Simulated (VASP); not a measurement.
Wanted: the native input for a VASP 6.6.1 run.

```
Task                   : single point
Functional             : PBE
Potentials or basis    : VASP PAW PBE potentials, release 64 (Al, In_d, Sb, P)
Cutoff                 : 500 eV
k mesh                 : 6 × 6 × 2
Occupations            : gaussian, width 0.2 eV
Spin                   : no spin polarisation
Dipole correction      : no
Further INCAR settings : ALGO = Normal; EDIFF = 1e-06; NBANDS = 40
```

The structure of Al2In3Sb2P lies in POSCAR:

```
Al2In3Sb2P
1.0
    3.7676934505      0.0000000000      0.0000000000
   -1.8838467253      3.2629182418      0.0000000000
    0.0000000000      0.0000000000     15.7621857215
Al In Sb P
2 3 2 1
Direct
    0.6666666667      0.3333333333      0.9127266491
    0.3333333333      0.6666666667      0.0872733509
    0.6666666667      0.3333333333      0.6472765800
    1.0000000000      0.0000000000      0.5000000000
    0.3333333333      0.6666666667      0.3527234200
    0.6666666667      0.3333333333      0.2091350114
    0.3333333333      0.6666666667      0.7908649886
    1.0000000000      0.0000000000      0.0000000000
```

These files were run (other wordings do the same):

INCAR

```
PREC = Accurate
ENCUT = 500
EDIFF = 1E-6
ISMEAR = 0
SIGMA = 0.2
LREAL = False
LASPH = True
NELM = 120
ALGO = Normal
ISIF = 2
LWAVE = False
LCHARG = True
GGA = PE
LELF = True
LVHAR = True
NBANDS = 40
GGA_COMPAT = False
```

KPOINTS

```
regular mesh
0
Gamma
  6 6 2
```

Potentials or basis: VASP PAW PBE potentials, release 64 (Al, In_d, Sb, P).

Launch:

```sh
$ cat potpaw_PBE.64/Al/POTCAR potpaw_PBE.64/In_d/POTCAR potpaw_PBE.64/Sb/POTCAR potpaw_PBE.64/P/POTCAR > POTCAR
$ mpirun -np 1 vasp_std > vasp.out
```

Results of the run:

```yaml
Pressure: 0.1 GPa
Largest_force: 0.147 eV/Å
Band_gap_on_the_k_mesh: zero (bands 30 and 31 overlap by 2.72 eV)
```

Caveat: spin-orbit coupling is left out, which moves the levels of the heavy elements.

It took 3.9 min on 1 thread of Intel Xeon 8481C (shared host), peak memory 0.35 GiB.
